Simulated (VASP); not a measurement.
# WS3 (P6/mmm) in VASP: single point with PBE

Aim: the single point of WS3 with PBE.

Everything below comes from runs of VASP 6.6.1. Logs are shortened: lines on timing, memory, paths and dates and some standing lists are left out, and cuts for length are marked.

## (1) The cell of the first run

The structure is hexagonal, space group P6/mmm (No. 191). Conventional cell: a = 5.024 Å, b = 5.024 Å, c = 3.356 Å, α = 90.00°, β = 90.00°, γ = 120.00°. W (site symmetry 6/mmm) has 6 S at 2.51 Å and 2 W at 3.36 Å within 3.4 Å. S (site symmetry mmm) has 6 S at 2.51 to 3.36 Å and 2 W at 2.51 Å within 3.4 Å.

The cell was built from a structure type or drawn by symmetry, and may not be a known phase.

## (2) Single point, PBE

Input file INCAR:

```
PREC = Accurate
ENCUT = 500
EDIFF = 1E-6
ISMEAR = 0
SIGMA = 0.15
LREAL = False
LASPH = True
NELM = 120
ALGO = Normal
ISIF = 2
LWAVE = False
LCHARG = True
GGA = PE
LELF = True
LVHAR = True
NBANDS = 24
GGA_COMPAT = False
```

Input file KPOINTS:

```
Automatic mesh
0
Gamma
  4 4 3
```

Input file POSCAR:

```
WS3
1.0
    5.0241457550     -0.0000000032      0.0000000000
   -2.5120728747      4.3510378577      0.0000000000
    0.0000000000      0.0000000000      3.3559075210
W S
1 3
Direct
    0.0000000000      0.0000000000      0.5000000000
    0.5000000000      0.0000000000      0.5000000000
    0.0000000000      0.5000000000      0.5000000000
    0.5000000000      0.5000000000      0.5000000000
```

Potentials or basis: VASP PAW PBE potentials, release 64 (W_sv, S).

On the command line:

```sh
$ cat potpaw_PBE.64/W_sv/POTCAR potpaw_PBE.64/S/POTCAR > POTCAR
$ mpirun -np 1 vasp_std > vasp.out
```

OUTCAR:

```text
PREC = Accurate
   ENCUT = 500
   EDIFF = 1E-6
   ISMEAR = 0
   LREAL = False
   LASPH = True
   NELM = 120
   ISIF = 2
   GGA = PE

 ion  position               nearest neighbor table
   1  0.000  0.000  0.500-   3 2.51   3 2.51   4 2.51   4 2.51   2 2.51   2 2.51
   2  0.500  0.000  0.500-   4 2.51   4 2.51   3 2.51   3 2.51   1 2.51   1 2.51
   3  0.000  0.500  0.500-   1 2.51   1 2.51   2 2.51   2 2.51   4 2.51   4 2.51
   4  0.500  0.500  0.500-   2 2.51   2 2.51   1 2.51   1 2.51   3 2.51   3 2.51

  LATTYP: Found a hexagonal cell.
 ALAT       =     5.0241457550
 C/A-ratio  =     0.6679558446

  Lattice vectors:

 A1 = (   5.0241457550,  -0.0000000032,   0.0000000000)
 A2 = (  -2.5120728747,   4.3510378577,   0.0000000000)
 A3 = (   0.0000000000,   0.0000000000,   3.3559075210)

Analysis of symmetry for initial positions (statically):
=====================================================================
 Subroutine PRICEL returns:
 Original cell was already a primitive cell.

 Routine SETGRP: Setting up the symmetry group for a
 hexagonal supercell.

 Subroutine GETGRP returns: Found 24 space group operations
 (whereof 24 operations were pure point group operations)
 out of a pool of 24 trial point group operations.

The static configuration has the point symmetry D_6h.

Analysis of symmetry for dynamics (positions and initial velocities):
=====================================================================
 Subroutine PRICEL returns:
 Original cell was already a primitive cell.

 Routine SETGRP: Setting up the symmetry group for a
 hexagonal supercell.

 Subroutine GETGRP returns: Found 24 space group operations
 (whereof 24 operations were pure point group operations)
 out of a pool of 24 trial point group operations.

The dynamic configuration has the point symmetry D_6h.

 Subroutine INISYM returns: Found 24 space group operations
 (whereof 24 operations are pure point group operations),
 and found     1 'primitive' translations

----------------------------------------------------------------------------------------

                                     Primitive cell

  volume of cell :      73.3610

  direct lattice vectors                    reciprocal lattice vectors
     5.024145755 -0.000000003  0.000000000     0.199038812  0.114915111  0.000000000
    -2.512072875  4.351037858  0.000000000     0.000000000  0.229830223  0.000000000
     0.000000000  0.000000000  3.355907521     0.000000000  0.000000000  0.297981990

  length of vectors
     5.024145755  5.024145755  3.355907521     0.229830223  0.229830223  0.297981990

  position of ions in fractional coordinates (direct lattice)
     0.000000000  0.000000000  0.500000000
     0.500000000  0.000000000  0.500000000
     1.000000000  0.500000000  0.500000000
     0.500000000  0.500000000  0.500000000

  ion indices of the primitive-cell ions
   primitive index   ion index
                 1           1
                 2           2
                 3           3
                 4           4

----------------------------------------------------------------------------------------

 KPOINTS: Automatic mesh

Automatic generation of k-mesh.
 Grid dimensions read from file:
 generate k-points for:    4    4    3

 Generating k-lattice:

  Cartesian coordinates                     Fractional coordinates (reciprocal lattice)
     0.049759703  0.028728778  0.000000000     0.250000000 -0.000000000  0.000000000
     0.000000000  0.057457556  0.000000000     0.000000000  0.250000000  0.000000000
     0.000000000  0.000000000  0.099327330     0.000000000  0.000000000  0.333333333

  Length of vectors
     0.057457556  0.057457556  0.099327330

  Shift w.r.t. Gamma in fractional coordinates (k-lattice)
     0.000000000  0.000000000  0.000000000

 Subroutine IBZKPT returns following result:
 ===========================================

 Found      8 irreducible k-points:

 Following reciprocal coordinates:
            Coordinates               Weight
  0.000000  0.000000  0.000000      1.000000
  0.250000 -0.000000  0.000000      6.000000
  0.500000 -0.000000  0.000000      3.000000
  0.250000  0.250000  0.000000      6.000000
  0.000000  0.000000  0.333333      2.000000
  0.250000 -0.000000  0.333333     12.000000
  0.500000 -0.000000  0.333333      6.000000
  0.250000  0.250000  0.333333     12.000000
   k-points           NKPTS =      8   k-points in BZ     NKDIM =      8   number of bands    NBANDS=     24
   number of dos      NEDOS =    301   number of ions     NIONS =      4
   total plane-waves  NPLWV =  38400
   dimension x,y,z NGX =    40 NGY =   40 NGZ =   24
   dimension x,y,z NGXF=    80 NGYF=   80 NGZF=   48
   ions per type =               1   3
   NGX,Y,Z   is equivalent  to a cutoff of  13.24, 13.24, 11.89 a.u.
   NGXF,Y,Z  is equivalent  to a cutoff of  26.47, 26.47, 23.78 a.u.
 SYSTEM =  unknown system
   PREC   = accura    normal or accurate (medium, high low for compatibility)
   ISTART =      0    job   : 0-new  1-cont  2-samecut
   ICHARG =      2    charge: 1-file 2-atom 10-const
   ISPIN  =      1    spin polarized calculation?
   LNONCOLLINEAR =      F non collinear calculations
   LSORBIT =      F    spin-orbit coupling
   LASPH  =      T    aspherical Exc in radial PAW
   ENCUT  =  500.0 eV  36.75 Ry    6.06 a.u.   9.16  9.16  6.12*2*pi/ulx,y,z
   NELM   =    120;   NELMIN=  2; NELMDL= -5     # of ELM steps
   EDIFF  = 0.1E-05   stopping-criterion for ELM
   LREAL  =      F    real-space projection
   EDIFFG = 0.1E-04   stopping-criterion for IOM
   NSW    =      0    number of steps for IOM
   IBRION =     -1    ionic relax: 0-MD 1-quasi-New 2-CG
   NFREE  =      0    steps in history (QN), initial steepest desc. (CG)
   ISIF   =      2    stress and relaxation
   ISYM   =      2    0-nonsym 1-usesym 2-fastsym
   POTIM  = 0.5000    time-step for ionic-motion
   TEBEG  =    0.0;   TEEND  =   0.0 temperature during run
   PSTRESS=    0.0 pullay stress
   NELECT =      32.0000    total number of electrons
   NUPDOWN=      -1.0000    fix difference up-down
   EMIN   =  10.00;   EMAX   =-10.00  energy-range for DOS
   EFERMI =   0.00;   METHOD = LEGACY
   ISMEAR =     0;   SIGMA  =   0.15  broadening in eV -4-tet -1-fermi 0-gaus
   EFERMI_NEDOS =   21; number of points for ismear=-14 and -15
   IALGO  =     38    algorithm
   IMIX   =      4    mixing-type and parameters
     AMIX     =   0.40;   BMIX     =  1.00
     AMIX_MAG =   1.60;   BMIX_MAG =  1.00
  volume/ion in A,a.u.               =      18.34       123.77
  Fermi-wavevector in a.u.,A,eV,Ry     =   1.241566  2.346219 20.973191  1.541486
  Thomas-Fermi vector in A             =   2.375958
   LORBIT       =      0    0 simple, 1 ext, 2 COOP (PROOUT), +10 PAW based schemes
   GGA     = PE    functional components
   LHFCALC =     F    Hartree Fock is set to
   AEXX    =    0.0000 exact exchange contribution
   IVDW    =     0    specifies the selected vdW correction
   LEPSILON=     F    determine dielectric tensor
   LRPA    =     F    only Hartree local field effects (RPA)
 non-spin polarized calculation
 Gauss-broadening in eV      SIGMA  =   0.15
  energy-cutoff  :      500.00
  volume of cell :       73.36
 maximum number of plane-waves:      1868
 NGX is ok and might be reduce to    40
   NGX = 19   NGY = 19   NGZ = 13

 number of electron      32.0000004 magnetization

 Free energy of the ion-electron system (eV)
  ---------------------------------------------------
  ext. energy  EPLUGINS =         0.00000000
  ---------------------------------------------------
  free energy    TOTEN  =       -21.29285754 eV

  energy without entropy =      -21.22213730  energy(sigma->0) =      -21.25749742

 E-fermi :   7.2703     XC(G=0): -10.7515

 val. band max:        7.2519409369   @ k =   0.2500  -0.0000   0.0000
 cond. band min:       7.3308245320   @ k =   0.5000  -0.0000   0.0000
 fundamental gap:      0.0788835951
 Fermi energy:         7.2703070591

 k-point     1 :       0.0000    0.0000    0.0000
  band No.  band energies     occupation
      1     -67.6489      2.00000
      2     -31.9906      2.00000
      3     -31.9906      2.00000
      4     -31.5097      2.00000
      5      -9.8542      2.00000
      6      -5.3665      2.00000
[... 16 lines left out ...]
     23      12.4405      0.00000
     24      15.1065      0.00000

 k-point     2 :       0.2500   -0.0000    0.0000
  band No.  band energies     occupation
      1     -67.6489      2.00000
      2     -31.9929      2.00000
      3     -31.9913      2.00000
      4     -31.5097      2.00000
      5      -9.4101      2.00000
      6      -6.4475      2.00000
[... 16 lines left out ...]
     23      12.3588      0.00000
     24      15.1561      0.00000

 k-point     3 :       0.5000   -0.0000    0.0000
  band No.  band energies     occupation
      1     -67.6488      2.00000
      2     -31.9951      2.00000
      3     -31.9920      2.00000
      4     -31.5097      2.00000
      5      -8.4874      2.00000
      6      -7.7666      2.00000
[... 16 lines left out ...]
     23      13.9088      0.00000
     24      14.0763      0.00000

 k-point     4 :       0.2500    0.2500    0.0000
  band No.  band energies     occupation
      1     -67.6489      2.00000
      2     -31.9943      2.00000
      3     -31.9928      2.00000
      4     -31.5097      2.00000
      5      -8.6290      2.00000
      6      -7.4112      2.00000
[... 16 lines left out ...]
     23      13.4980      0.00000
     24      13.6919      0.00000

 k-point     5 :       0.0000    0.0000    0.3333
  band No.  band energies     occupation
      1     -67.6465      2.00000
      2     -31.9839      2.00000
      3     -31.9839      2.00000
      4     -31.5867      2.00000
      5      -9.4892      2.00000
      6      -5.0394      2.00000
[... 16 lines left out ...]
     23      11.5483      0.00000
     24      14.8801      0.00000

 k-point     6 :       0.2500   -0.0000    0.3333
  band No.  band energies     occupation
      1     -67.6465      2.00000
      2     -31.9860      2.00000
      3     -31.9845      2.00000
      4     -31.5867      2.00000
      5      -9.0464      2.00000
      6      -6.1087      2.00000
[... 16 lines left out ...]
     23      12.6205      0.00000
     24      13.4541      0.00000

 k-point     7 :       0.5000   -0.0000    0.3333
  band No.  band energies     occupation
      1     -67.6464      2.00000
      2     -31.9882      2.00000
      3     -31.9852      2.00000
      4     -31.5866      2.00000
      5      -8.1275      2.00000
      6      -7.4153      2.00000
[... 16 lines left out ...]
     23      14.4897      0.00000
     24      14.5347      0.00000

 k-point     8 :       0.2500    0.2500    0.3333
  band No.  band energies     occupation
      1     -67.6464      2.00000
      2     -31.9874      2.00000
      3     -31.9859      2.00000
      4     -31.5866      2.00000
      5      -8.2691      2.00000
      6      -7.0628      2.00000
[... 16 lines left out ...]
     23      14.1104      0.00000
     24      14.1870      0.00000

------------------------ aborting loop because EDIFF is reached ----------------------------------------

  FORCE on cell =-STRESS in cart. coord.  units (eV):
  Direction    XX          YY          ZZ          XY          YZ          ZX
  --------------------------------------------------------------------------------------
  -------------------------------------------------------------------------------------
  Total       -0.1370070     -0.1370070      0.0779636     -0.0000000      0.0000000      0.0000000
  in kB       -2.9921838     -2.9921838      1.7026980     -0.0000000      0.0000000      0.0000000
  external PRESSURE =      -1.4272232 kB  Pullay stress =       0.0000000 kB

 VOLUME and BASIS-vectors are now :
 -----------------------------------------------------------------------------
  energy-cutoff  :      500.00
  volume of cell :       73.36
      direct lattice vectors                 reciprocal lattice vectors
     5.024145755 -0.000000003  0.000000000     0.199038812  0.114915111  0.000000000
    -2.512072875  4.351037858  0.000000000     0.000000000  0.229830223  0.000000000
     0.000000000  0.000000000  3.355907521     0.000000000  0.000000000  0.297981990

 POSITION                                       TOTAL-FORCE (eV/Angst)
 -----------------------------------------------------------------------------------
      0.00000      0.00000      1.67795        -0.000000      0.000000      0.000000
      2.51207     -0.00000      1.67795        -0.000000      0.000000      0.000000
     -1.25604      2.17552      1.67795        -0.000000      0.000000      0.000000
      1.25604      2.17552      1.67795         0.000000      0.000000      0.000000
 -----------------------------------------------------------------------------------
    total drift:                               -0.000000      0.000000     -0.000000

  FREE ENERGIE OF THE ION-ELECTRON SYSTEM (eV)
  ---------------------------------------------------
  free  energy   TOTEN  =       -21.2928575361 eV

  energy  without entropy=      -21.2221373021  energy(sigma->0) =      -21.25749742
```

It took 32 s on 1 thread of Intel Xeon 8259CL, shared host; peak memory 0.19 GiB.

What came out:

```
Free energy            : -21.2929 eV
Pressure               : -0.1 GPa
Band gap on the k mesh : zero (bands 16 and 17 overlap by 0.12 eV)
```

Levels at points of the mesh, in eV from the Fermi level:
| k point | band 13 | band 14 | band 15 | band 16 | band 17 | band 18 | band 19 | band 20 |
| --- | --- | --- | --- | --- | --- | --- | --- | --- |
| (0.00, 0.00, 0.00) | -0.24 | -0.20 | -0.20 | -0.14 | -0.14 | -0.05 | -0.05 | 0.58 |
| (0.50, 0.00, 0.00) | -3.04 | -2.60 | -1.63 | -1.36 | 0.06 | 1.47 | 1.68 | 1.70 |

Caveat: the k points lie up to 0.62 Å⁻¹ apart; spin-orbit coupling is left out, which moves the levels of the heavy elements.
